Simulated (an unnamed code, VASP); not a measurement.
# Rh in VASP and in the unnamed code

```
CELL_PARAMETERS angstrom
2.66441 0.00000 0.00000
-1.33221 2.30745 0.00000
0.00000 0.00000 4.30929
ATOMIC_POSITIONS crystal
Rh 0.66667 0.33333 0.75000
Rh 0.33333 0.66667 0.25000
```

Alike in both runs: functional LDA; k mesh 12 × 12 × 4; occupations gaussian, width 0.1 eV; no spin polarisation.

The unnamed code relaxed the structure, and its values are those at the end. VASP's run is a single point on that final structure, the one shown.

|  | VASP | unnamed code |
| --- | --- | --- |
| version | VASP 6.6.1 | unnamed code |
| potentials or method | VASP PAW LDA potentials, release 64 (Rh_pv) | scalar-relativistic, plane waves, PAW |
| plane-wave cutoff (eV) | 520 | 420 |
| valence electrons in the cell | 30 | 34 |

The unnamed code gave:

* gap on the k mesh at the Fermi level (eV): none
* pressure (GPa): 0.0

Task: Which values does VASP return?

Result: gap on the k mesh at the Fermi level (eV): none; pressure (GPa): 0.9.

LDA's correlation is that of Perdew and Zunger in VASP and of Perdew and Wang (1992) in the unnamed code. A gap of «none» marks a metal or a gap that the smearing closes. VASP's potentials hold 30 valence electrons a cell and the unnamed code's 34, so a difference there can come from the potentials and not from the codes.

The k mesh is coarse, so the values compare programs but aren't converged.

How long it took:

- unnamed code: 4.3 s of wall time on 1 thread of an Intel Xeon 6975P-C (Granite Rapids), started by `dft run input.yaml --threads 1 --pin off --max-ram 3072MiB --backend cpu --events-out ev --progress --plain --runs-dir out`.

Each run was timed once on a shared host, so it is rough. The unnamed code's time covers its whole relaxation, of 5 steps. The unnamed code was a development build. These times show the scale of the cost.
